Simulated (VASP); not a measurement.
Here is a VASP 6.6.1 calculation.

File POSCAR:

```
Fe2BS3
1.0
    3.9801350000      5.0837520000      0.0000000000
    3.9801350000     -5.0837520000      0.0000000000
    0.0000000000      0.0000000000     -4.7905720000
B Fe S
2 4 6
Direct
    0.6859000000      0.3141000000      0.7500000000
    0.3141000000      0.6859000000      0.2500000000
    0.8464000000      0.8464000000      0.0000000000
    0.1536000000      0.1536000000      0.5000000000
    0.1536000000      0.1536000000      0.0000000000
    0.8464000000      0.8464000000      0.5000000000
    0.5842000000      0.8306000000      0.7500000000
    0.4158000000      0.1694000000      0.2500000000
    0.8306000000      0.5842000000      0.2500000000
    0.1694000000      0.4158000000      0.7500000000
    0.1147000000      0.8853000000      0.7500000000
    0.8853000000      0.1147000000      0.2500000000
```

INCAR.step1

```
SYSTEM = Fe2BS3
ALGO = Normal ; EDIFF = 1E-4
ENCUT = 520 ; GGA = PE
ISMEAR = 1 ; LASPH = .TRUE.
LCHARG = .FALSE. ; LREAL = .FALSE.
LWAVE = .TRUE. ; NBANDS = 49
NELM = 100 ; PREC = Accurate
SIGMA = 0.2117
```

Contents of INCAR.step2:

```
SYSTEM = Fe2BS3
ALGO = Normal ; EDIFF = 1E-6
ENCUT = 520 ; ISIF = 2
ISMEAR = 1 ; ISTART = 1
LASPH = .TRUE. ; LCHARG = .FALSE.
LMIXTAU = .TRUE. ; LREAL = .FALSE.
LWAVE = .FALSE. ; METAGGA = R2SCAN
NBANDS = 49 ; NELM = 100
PREC = Accurate ; SIGMA = 0.2117
```

File KPOINTS:

```
k-points
0
G
  4 4 6
  0 0 0
```

Potentials or basis: VASP PAW PBE potentials, release 64 (B, Fe, S).

Launch:

```sh
$ cat potpaw_PBE.64/B/POTCAR potpaw_PBE.64/Fe/POTCAR potpaw_PBE.64/S/POTCAR > POTCAR
$ cp INCAR.step1 INCAR
$ mpirun -np 1 vasp_std > vasp.out
$ cp INCAR.step2 INCAR
$ mpirun -np 1 vasp_std > vasp.out
```

Question: What does it give for the largest force?

Answer: 1.957 eV/Å.

Question: What does it give for the band gap on the k mesh?

Answer: Zero (bands 37 and 38 overlap by 0.43 eV).

Question: Estimate the pressure.

Answer: 9.8 GPa.

Stress tensor (GPa, compression positive):
```
 6.78  0.00  0.00
 0.00  7.49  0.00
 0.00  0.00 15.06
```

Caveat: the cell stands under pressure; the PAW data sets were made with another functional, which shifts forces and pressure a little; the run has no spin polarisation. Spin polarisation is off, so any magnetic state and its effect on volume and gap are missing.

Time and hardware: the r2SCAN single point behind this (12 atoms in its input) took 27 min on one MPI rank of virtual AMD Turin. The host was shared with other jobs.
